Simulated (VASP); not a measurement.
# BeH2 (Fm-3m) in VASP: a series of runs

The runs below take BeH2 through single point, with PBE.

Everything below comes from runs of VASP 6.6.1. Logs are shortened: lines on timing, memory, paths and dates and some standing lists are left out, and cuts for length are marked.

**1. The cell of the first run**

The structure is cubic, space group Fm-3m (No. 225). Conventional cell: a = 3.950 Å, b = 3.950 Å, c = 3.950 Å, α = 90.00°, β = 90.00°, γ = 90.00°. Be (site symmetry m-3m) has 8 H at 1.71 Å within 2.3 Å. Within 2.3 Å of H (site symmetry -43m) lie 4 Be at 1.71 Å and 6 H at 1.97 Å.

**2. Single point, PBE**

The input, INCAR:

```
PREC     = Accurate       # precision mode
ENCUT    = 520            # plane-wave cutoff, eV
EDIFF    = 1E-7           # SCF threshold, eV
ISMEAR   = -1             # smearing method
SIGMA    = 0.02           # smearing width, eV
LREAL    = F              # projectors in reciprocal space
LASPH    = T              # aspherical terms in the spheres
NELM     = 60             # most SCF steps
ALGO     = Normal         # electronic algorithm
ISIF     = 2              # what is computed and relaxed
LWAVE    = F              # write WAVECAR
LCHARG   = T              # write CHGCAR
GGA      = PE             # functional
LELF     = T              # ELF
LVHAR    = T            
NBANDS   = 9              # bands
```

The input, KPOINTS:

```
Automatic mesh
0
Gamma
  8 8 8
```

The input, POSCAR:

```
BeH2
1.0
    0.0000000000      1.9749473532      1.9749473532
    1.9749473532      0.0000000000      1.9749473532
    1.9749473532      1.9749473532      0.0000000000
Be H
1 2
Direct
    0.0000000000      0.0000000000      0.0000000000
    0.2500000000      0.2500000000      0.2500000000
    0.7500000000      0.7500000000      0.7500000000
```

Potentials or basis: VASP PAW PBE potentials, release 64 (Be, H).

Launch:

```
$ cat potpaw_PBE.64/Be/POTCAR potpaw_PBE.64/H/POTCAR > POTCAR
$ mpirun -np 1 vasp_std > vasp.out
```

OUTCAR:

```text
PREC = Accurate
   ENCUT = 520
   EDIFF = 1E-7
   ISMEAR = -1
   LREAL = F
   LASPH = T
   NELM = 60
   ISIF = 2
   GGA = PE

 ion  position               nearest neighbor table
   1  0.000  0.000  0.000-
   2  0.250  0.250  0.250-
   3  0.750  0.750  0.750-

  LATTYP: Found a face centered cubic cell.
 ALAT       =     3.9498947064

  Lattice vectors:

 A1 = (   0.0000000000,   1.9749473532,   1.9749473532)
 A2 = (   1.9749473532,   0.0000000000,   1.9749473532)
 A3 = (   1.9749473532,   1.9749473532,   0.0000000000)

Analysis of symmetry for initial positions (statically):
=====================================================================
 Subroutine PRICEL returns:
 Original cell was already a primitive cell.

 Routine SETGRP: Setting up the symmetry group for a
 face centered cubic supercell.

 Subroutine GETGRP returns: Found 48 space group operations
 (whereof 48 operations were pure point group operations)
 out of a pool of 48 trial point group operations.

The static configuration has the point symmetry O_h .

Analysis of symmetry for dynamics (positions and initial velocities):
=====================================================================
 Subroutine PRICEL returns:
 Original cell was already a primitive cell.

 Routine SETGRP: Setting up the symmetry group for a
 face centered cubic supercell.

 Subroutine GETGRP returns: Found 48 space group operations
 (whereof 48 operations were pure point group operations)
 out of a pool of 48 trial point group operations.

The dynamic configuration has the point symmetry O_h .

 Subroutine INISYM returns: Found 48 space group operations
 (whereof 48 operations are pure point group operations),
 and found     1 'primitive' translations

----------------------------------------------------------------------------------------

                                     Primitive cell

  volume of cell :      15.4062

  direct lattice vectors                    reciprocal lattice vectors
     0.000000000  1.974947353  1.974947353    -0.253171306  0.253171306  0.253171306
     1.974947353  0.000000000  1.974947353     0.253171306 -0.253171306  0.253171306
     1.974947353  1.974947353  0.000000000     0.253171306  0.253171306 -0.253171306

  length of vectors
     2.792997332  2.792997332  2.792997332     0.438505564  0.438505564  0.438505564

  position of ions in fractional coordinates (direct lattice)
     0.000000000  0.000000000  0.000000000
     0.250000000  0.250000000  0.250000000
     0.750000000  0.750000000  0.750000000

  ion indices of the primitive-cell ions
   primitive index   ion index
                 1           1
                 2           2
                 3           3

----------------------------------------------------------------------------------------

 KPOINTS: Automatic mesh

Automatic generation of k-mesh.
 Grid dimensions read from file:
 generate k-points for:    8    8    8

 Generating k-lattice:

  Cartesian coordinates                     Fractional coordinates (reciprocal lattice)
    -0.031646413  0.031646413  0.031646413     0.125000000  0.000000000  0.000000000
     0.031646413 -0.031646413  0.031646413     0.000000000  0.125000000  0.000000000
     0.031646413  0.031646413 -0.031646413     0.000000000  0.000000000  0.125000000

  Length of vectors
     0.054813196  0.054813196  0.054813196

  Shift w.r.t. Gamma in fractional coordinates (k-lattice)
     0.000000000  0.000000000  0.000000000

 Subroutine IBZKPT returns following result:
 ===========================================

 Found     29 irreducible k-points:

 Following reciprocal coordinates:
            Coordinates               Weight
  0.000000  0.000000  0.000000      1.000000
  0.125000  0.000000  0.000000      8.000000
  0.250000  0.000000  0.000000      8.000000
  0.375000  0.000000  0.000000      8.000000
  0.500000  0.000000  0.000000      4.000000
  0.125000  0.125000  0.000000      6.000000
[... 16 lines left out ...]
  0.500000  0.250000  0.125000     48.000000
 -0.375000  0.250000  0.125000     24.000000
 [... further k-points ...]
   k-points           NKPTS =     29   k-points in BZ     NKDIM =     29   number of bands    NBANDS=      9
   number of dos      NEDOS =    301   number of ions     NIONS =      3
   total plane-waves  NPLWV =  13824
   dimension x,y,z NGX =    24 NGY =   24 NGZ =   24
   dimension x,y,z NGXF=    48 NGYF=   48 NGZF=   48
   ions per type =               1   2
   NGX,Y,Z   is equivalent  to a cutoff of  14.29, 14.29, 14.29 a.u.
   NGXF,Y,Z  is equivalent  to a cutoff of  28.57, 28.57, 28.57 a.u.
 SYSTEM =  unknown system
   PREC   = accura    normal or accurate (medium, high low for compatibility)
   ISTART =      0    job   : 0-new  1-cont  2-samecut
   ICHARG =      2    charge: 1-file 2-atom 10-const
   ISPIN  =      1    spin polarized calculation?
   LNONCOLLINEAR =      F non collinear calculations
   LSORBIT =      F    spin-orbit coupling
   LASPH  =      T    aspherical Exc in radial PAW
   ENCUT  =  520.0 eV  38.22 Ry    6.18 a.u.   5.19  5.19  5.19*2*pi/ulx,y,z
   NELM   =     60;   NELMIN=  2; NELMDL= -5     # of ELM steps
   EDIFF  = 0.1E-06   stopping-criterion for ELM
   LREAL  =      F    real-space projection
   EDIFFG = 0.1E-05   stopping-criterion for IOM
   NSW    =      0    number of steps for IOM
   IBRION =     -1    ionic relax: 0-MD 1-quasi-New 2-CG
   NFREE  =      0    steps in history (QN), initial steepest desc. (CG)
   ISIF   =      2    stress and relaxation
   ISYM   =      2    0-nonsym 1-usesym 2-fastsym
   POTIM  = 0.5000    time-step for ionic-motion
   TEBEG  =    0.0;   TEEND  =   0.0 temperature during run
   PSTRESS=    0.0 pullay stress
   NELECT =       4.0000    total number of electrons
   NUPDOWN=      -1.0000    fix difference up-down
   EMIN   =  10.00;   EMAX   =-10.00  energy-range for DOS
   EFERMI =   0.00;   METHOD = LEGACY
   ISMEAR =    -1;   SIGMA  =   0.02  broadening in eV -4-tet -1-fermi 0-gaus
   EFERMI_NEDOS =   21; number of points for ismear=-14 and -15
   IALGO  =     38    algorithm
   IMIX   =      4    mixing-type and parameters
     AMIX     =   0.40;   BMIX     =  1.00
     AMIX_MAG =   1.60;   BMIX_MAG =  1.00
  volume/ion in A,a.u.               =       5.14        34.66
  Fermi-wavevector in a.u.,A,eV,Ry     =   1.044390  1.973611 14.840557  1.090750
  Thomas-Fermi vector in A             =   2.179140
   LORBIT       =      0    0 simple, 1 ext, 2 COOP (PROOUT), +10 PAW based schemes
   GGA     = PE    functional components
   LHFCALC =     F    Hartree Fock is set to
   AEXX    =    0.0000 exact exchange contribution
   IVDW    =     0    specifies the selected vdW correction
   LEPSILON=     F    determine dielectric tensor
   LRPA    =     F    only Hartree local field effects (RPA)
 non-spin polarized calculation
  energy-cutoff  :      520.00
  volume of cell :       15.41
 maximum number of plane-waves:       428
 NGX is ok and might be reduce to    24
   NGX = 11   NGY = 11   NGZ = 11

 number of electron       3.9999999 magnetization

 Free energy of the ion-electron system (eV)
  ---------------------------------------------------
  ext. energy  EPLUGINS =         0.00000000
  ---------------------------------------------------
  free energy    TOTEN  =        -9.17964601 eV

  energy without entropy =       -9.17964084  energy(sigma->0) =       -9.17964343

 E-fermi :   5.4407     XC(G=0): -10.1675

 val. band max:        5.2615585368   @ k =   0.5000   0.3750   0.0000
 cond. band min:       5.6184590493   @ k =   0.2500   0.1250   0.0000
 fundamental gap:      0.3569005125
 Fermi energy:         5.4407028763

 k-point     1 :       0.0000    0.0000    0.0000
  band No.  band energies     occupation
      1      -8.6572      2.00000
      2       9.1557      0.00000
      3      14.7588      0.00000
      4      14.7588      0.00000
      5      14.7588      0.00000
      6      20.3091      0.00000
      7      20.3091      0.00000
      8      20.3091      0.00000
      9      25.0926      0.00000

 k-point     2 :       0.1250    0.0000    0.0000
  band No.  band energies     occupation
      1      -8.2873      2.00000
      2       7.8839      0.00000
      3      13.3845      0.00000
      4      14.2097      0.00000
      5      14.2097      0.00000
      6      21.2113      0.00000
      7      21.2113      0.00000
      8      22.4107      0.00000
      9      24.2454      0.00000

 k-point     3 :       0.2500    0.0000    0.0000
  band No.  band energies     occupation
      1      -7.1786      2.00000
      2       4.3922      2.00000
      3      13.3455      0.00000
      4      13.3455      0.00000
      5      13.3628      0.00000
      6      19.9075      0.00000
      7      21.4093      0.00000
      8      21.4093      0.00000
      9      26.8719      0.00000

 k-point     4 :       0.3750    0.0000    0.0000
  band No.  band energies     occupation
      1      -5.3430      2.00000
      2       0.6344      2.00000
      3      12.7851      0.00000
      4      12.7851      0.00000
      5      14.4353      0.00000
      6      17.6923      0.00000
      7      20.1416      0.00000
      8      20.1416      0.00000
      9      27.9543      0.00000
[... 205 lines left out ...]
 k-point    22 :       0.3750    0.2500    0.1250
  band No.  band energies     occupation
      1      -6.2336      2.00000
      2       3.8279      2.00000
      3       9.3485      0.00000
      4      11.8454      0.00000
      5      13.3351      0.00000
      6      17.4312      0.00000
      7      23.2607      0.00000
      8      25.0557      0.00000
      9      27.8119      0.00000

 k-point    23 :       0.5000    0.2500    0.1250
  band No.  band energies     occupation
      1      -4.4541      2.00000
      2       0.9826      2.00000
      3       8.4349      0.00000
      4      10.0201      0.00000
      5      14.5868      0.00000
      6      17.0727      0.00000
      7      22.6276      0.00000
      8      25.4423      0.00000
      9      28.0965      0.00000

 k-point    24 :      -0.3750    0.2500    0.1250
  band No.  band energies     occupation
      1      -2.3443      2.00000
      2      -1.6148      2.00000
      3       8.7511      0.00000
      4       8.8386      0.00000
      5      15.0729      0.00000
      6      17.0198      0.00000
      7      23.1367      0.00000
      8      23.9981      0.00000
      9      28.9774      0.00000

 [... further k-points ...]
[... 5 lines left out ...]
  --------------------------------------------------------------------------------------
  -------------------------------------------------------------------------------------
  Total       -0.0008086     -0.0008086     -0.0008086     -0.0000000      0.0000000     -0.0000000
  in kB       -0.0840878     -0.0840878     -0.0840878     -0.0000000      0.0000000     -0.0000000
  external PRESSURE =      -0.0840878 kB  Pullay stress =       0.0000000 kB

 VOLUME and BASIS-vectors are now :
 -----------------------------------------------------------------------------
  energy-cutoff  :      520.00
  volume of cell :       15.41
      direct lattice vectors                 reciprocal lattice vectors
     0.000000000  1.974947353  1.974947353    -0.253171306  0.253171306  0.253171306
     1.974947353  0.000000000  1.974947353     0.253171306 -0.253171306  0.253171306
     1.974947353  1.974947353  0.000000000     0.253171306  0.253171306 -0.253171306

 POSITION                                       TOTAL-FORCE (eV/Angst)
 -----------------------------------------------------------------------------------
      0.00000      0.00000      0.00000        -0.000000      0.000000     -0.000000
      0.98747      0.98747      0.98747         0.000000      0.000000      0.000000
      2.96242      2.96242      2.96242         0.000000     -0.000000     -0.000000
 -----------------------------------------------------------------------------------
    total drift:                                0.000000      0.000000      0.000000

  FREE ENERGIE OF THE ION-ELECTRON SYSTEM (eV)
  ---------------------------------------------------
  free  energy   TOTEN  =        -9.1796460093 eV

  energy  without entropy=       -9.1796408412  energy(sigma->0) =       -9.17964343
```

Run time: 5.2 s. Hardware: 1 thread of Intel Xeon 6975P-C, shared host; peak memory 0.13 GiB.

What came out:

```
Free energy            : -9.1796 eV
Pressure               : 0.0 GPa
Band gap on the k mesh : zero (band 2 reaches 9.16 eV, above the bottom of band 3 at 4.36 eV)
```

**3. Single point, PBE**

The input, INCAR:

```
SYSTEM = BeH2
PREC     = Accurate       ! precision mode
ENCUT    = 520            ! plane-wave cutoff, eV
EDIFF    = 1E-6           ! SCF threshold, eV
ISMEAR   = -1             ! smearing method
SIGMA    = 0.02           ! smearing width, eV
LREAL    = .FALSE.        ! projectors in reciprocal space
LASPH    = .TRUE.         ! aspherical terms in the spheres
NELM     = 60             ! most SCF steps
ALGO     = Normal         ! electronic algorithm
ISIF     = 2              ! what is computed and relaxed
LWAVE    = .FALSE.        ! write WAVECAR
LCHARG   = .FALSE.        ! write CHGCAR
GGA      = PE             ! functional
NBANDS   = 9              ! bands
```

The input, KPOINTS:

```
Automatic mesh
0
G
  8 8 8
  0 0 0
```

POSCAR is that of step 2.

Potentials or basis: VASP PAW PBE potentials, release 64 (Be, H).

Launch:

```
$ cat potpaw_PBE.64/Be/POTCAR potpaw_PBE.64/H/POTCAR > POTCAR
$ mpirun -np 1 vasp_std > vasp.out
```

It took 5.1 s on 1 thread of Intel Xeon 6975P-C, shared host; peak memory 0.13 GiB.

The run converged. Its results:

```yaml
Free_energy: -9.1796 eV
Pressure: 0.0 GPa
Band_gap_on_the_k_mesh: zero (band 2 reaches 9.16 eV, above the bottom of band 3 at 4.36 eV)
```

Levels at points of the mesh, in eV from the Fermi level:
```tsv
k point	band 1	band 2	band 3	band 4	band 5	band 6	band 7
(0.00, 0.00, 0.00)	-14.10	3.71	9.32	9.32	9.32	14.87	14.87
(0.50, 0.00, 0.00)	-8.69	-7.58	7.17	7.17	10.47	10.48	14.15
(0.50, 0.50, 0.00)	-8.59	-1.42	-1.08	2.97	2.97	10.52	19.69
```
